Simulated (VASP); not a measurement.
A run of VASP 6.6.1 is set up as follows.

File INCAR:

```
SYSTEM = TlNi2S2
PREC = Accurate ; ENCUT = 520
EDIFF = 1E-6 ; ISMEAR = 0
SIGMA = 0.1 ; LREAL = .False.
LASPH = .True. ; NELM = 100
ALGO = Normal ; ISIF = 2
LWAVE = .False. ; LCHARG = .False.
GGA = PS ; IVDW = 12
NBANDS = 30
```

The input KPOINTS:

```
regular mesh
0
Gamma
  14 14 14
  0 0 0
```

The input POSCAR:

```
TlNi2S2
1.0
   -1.8399279581      1.8399279581      6.0905122377
    1.8399279581     -1.8399279581      6.0905122377
    1.8399279581      1.8399279581     -6.0905122377
Tl Ni S
1 2 2
Direct
    0.0000000000      0.0000000000      0.0000000000
    0.7500000000      0.2500000000      0.5000000000
    0.2500000000      0.7500000000      0.5000000000
    0.3500352302      0.3500352302      0.0000000000
    0.6499647698      0.6499647698      0.0000000000
```

Potentials or basis: VASP PAW PBE potentials, release 64 (Tl_d, Ni, S).

Command:

```console
$ cat potpaw_PBE.64/Tl_d/POTCAR potpaw_PBE.64/Ni/POTCAR potpaw_PBE.64/S/POTCAR > POTCAR
$ mpirun -np 1 vasp_std > vasp.out
```

(1) Predict the largest force.

(2) Predict the dispersion energy per atom.

Answers

(1) 0.022 eV/Å.

(2) -0.352 eV.

Caveat: the PAW data sets were made with another functional, which shifts forces and pressure a little; the run has no spin polarisation.

Time and hardware: the PBEsol+D3(BJ) single point behind this (5 atoms in its input) took 30 min (wall time) on one MPI rank of Intel Xeon Platinum 8259CL (Skylake/Cascade Lake). The host was shared with other jobs.
